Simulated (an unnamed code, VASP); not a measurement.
# SnS2: VASP beside the unnamed code

```
Sn S
1.0
     6.05892    0.00000    0.00000
     0.00000    6.32426    0.00000
     0.00000    0.00000   25.95394
Sn S
7 14
Direct
  0.00000 0.50000 0.28897
  0.00000 0.00000 0.35932
  0.00000 0.50000 0.42966
  0.00000 0.00000 0.50000
  0.00000 0.50000 0.57034
  0.00000 0.00000 0.64068
  0.00000 0.50000 0.71103
  0.75676 0.83333 0.28897
  0.24324 0.16667 0.28897
  0.75676 0.33333 0.35932
  0.24324 0.66667 0.35932
  0.75676 0.83333 0.42966
  0.24324 0.16667 0.42966
  0.75676 0.33333 0.50000
  0.24324 0.66667 0.50000
  0.75676 0.83333 0.57034
  0.24324 0.16667 0.57034
  0.75676 0.33333 0.64068
  0.24324 0.66667 0.64068
  0.75676 0.83333 0.71103
  0.24324 0.16667 0.71103
```

Alike in both runs: task single point; functional r2SCAN; k mesh 5 × 4 × 1; occupations gaussian, width 0.05 eV; no spin polarisation.

|  | VASP | unnamed code |
| --- | --- | --- |
| version | VASP 6.6.1 | unnamed code |
| potentials or method | VASP PAW PBE potentials, release 64 (Sn_d, S) | scalar-relativistic, plane waves, PAW |
| plane-wave cutoff (eV) | 440 | 500 |
| valence electrons in the cell | 182 | 182 |

The unnamed code gave:

```
gap on the k mesh at the Fermi level (eV) : 0.34
least direct gap on the mesh (eV)         : 0.34
rms of the force components (eV/Å)        : 0.481
```

**Question.** Estimate VASP's values.

**Answer.** gap on the k mesh at the Fermi level (eV): 0.35; least direct gap on the mesh (eV): 0.35; rms of the force components (eV/Å): 0.482.

VASP's potentials were made for PBE, not for r2SCAN. The unnamed code's warnings: xc potential rough in thin density.

How long it took:

|  | VASP | unnamed code |
| --- | --- | --- |
| wall time | not given | 86 s |
| run on | 4 cores (one MPI rank each) | 2 threads |
| processor | Intel Xeon 6975P-C (Granite Rapids) | Intel Xeon 6975P-C (Granite Rapids) |
| launch command | `mpirun -np 4 vasp_std > vasp.out` | `dft run input.yaml --threads 2 --pin off --max-ram 5120MiB --backend cpu --events-out ev --progress --plain --runs-dir out` |

Each run was timed once on a host shared with other jobs, which can slow it. A run may also have computed things that aren't shown. The unnamed code was a development build.
